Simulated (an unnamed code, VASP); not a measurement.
## Two plane-wave programs on MoS2

The input INCAR:

```
PREC     = Accurate       # precision mode
ENCUT    = 500            # plane-wave cutoff, eV
EDIFF    = 1E-7           # SCF threshold, eV
ISMEAR   = 0              # smearing method
SIGMA    = 0.02           # smearing width, eV
LREAL    = False          # projectors in reciprocal space
LASPH    = True           # aspherical terms in the spheres
NELM     = 120            # most SCF steps
ALGO     = Normal         # electronic algorithm
ISIF     = 3              # what is computed and relaxed
LWAVE    = False          # write WAVECAR
LCHARG   = False          # write CHGCAR
GGA      = PS             # functional
IVDW     = 12             # dispersion correction
IBRION   = 2              # ionic algorithm
NSW      = 100            # ionic steps
EDIFFG   = -0.005         # ionic threshold
GGA_COMPAT= False        
NELMIN   = 4
```

Contents of KPOINTS:

```
Automatic mesh
0
Gamma
  12 12 12
```

POSCAR

```
MoS2
1.0
    1.5577429119      0.8993632895      5.7981903991
   -1.5577429119      0.8993632895      5.7981903991
    0.0000000000     -1.7987265790      5.7981903991
Mo S
1 2
Direct
    0.0000283410      0.0000283410      0.0000283410
    0.7563076284      0.7563076284      0.7563076284
    0.5769640307      0.5769640307      0.5769640307
```

Input for the unnamed code:

```yaml
crystal:
  lattice:
    - [1.5577429119, 0.8993632895, 5.7981903991]
    - [-1.5577429119, 0.8993632895, 5.7981903991]
    - [0.0, -1.798726579, 5.7981903991]
  atoms:
    - { symbol: Mo, position: [2.8341e-05, 2.8341e-05, 2.8341e-05] }
    - { symbol: S, position: [0.7563076284, 0.7563076284, 0.7563076284] }
    - { symbol: S, position: [0.5769640307, 0.5769640307, 0.5769640307] }
basis:
  ecutwfc: 420
kpoints:
  mp_grid: { grid: [12, 12, 12] }
hamiltonian:
  xc: pbesol
  pseudopotentials: { kind: paw, paw: { folder: soft_1 } }
  dispersion: d3bj
scf:
  occupations: { method: gaussian, width: 0.02 }
output:
  forces: true
  stress: true
  eigenvalues: true
  write_density: true
  write_potential: true
  elf: true
  volumetric_format: npy
relax:
  adjacent_minimum: "off"
  f_tol: 0.005
  max_steps: 80
  cell: { stress_tol: 0.05 }
```

Alike in both runs: task relaxation of cell and atoms; functional PBEsol; dispersion D3(BJ); k mesh 12 × 12 × 12; occupations gaussian, width 0.02 eV; no spin polarisation.

|  | VASP | unnamed code |
| --- | --- | --- |
| version | VASP 6.6.1 | unnamed code |
| potentials or method | VASP PAW PBE potentials, release 64 (Mo_sv, S) | scalar-relativistic, plane waves, PAW |
| plane-wave cutoff (eV) | 500 | 420 |
| valence electrons in the cell | 26 | 26 |

```csv
,VASP,unnamed code,unnamed code less VASP
"gap on the k mesh at the Fermi level, each at its own relaxed structure (eV)",0.57,0.55,-0.024
relaxed volume (Å³/atom),16.22,16.21,-0.011
relaxed length of the cell vector where the two differ most in proportion (Å),6.062,6.059,-0.0033
```

VASP's potentials were made for PBE, not for PBEsol, and the unnamed code warns of the same on its side.

Time and hardware:

- unnamed code: 169 s of wall time on 1 thread of an Arm Neoverse N1, started by `dft run input.yaml --threads 1 --pin off --max-ram 2048MiB --backend cpu --events-out ev --progress --plain --runs-dir out`.

Each time is that of a single run on a shared host, so it is rough. The unnamed code's time covers its whole relaxation, of 5 steps. The unnamed code was a development build. These times show the scale of the cost.
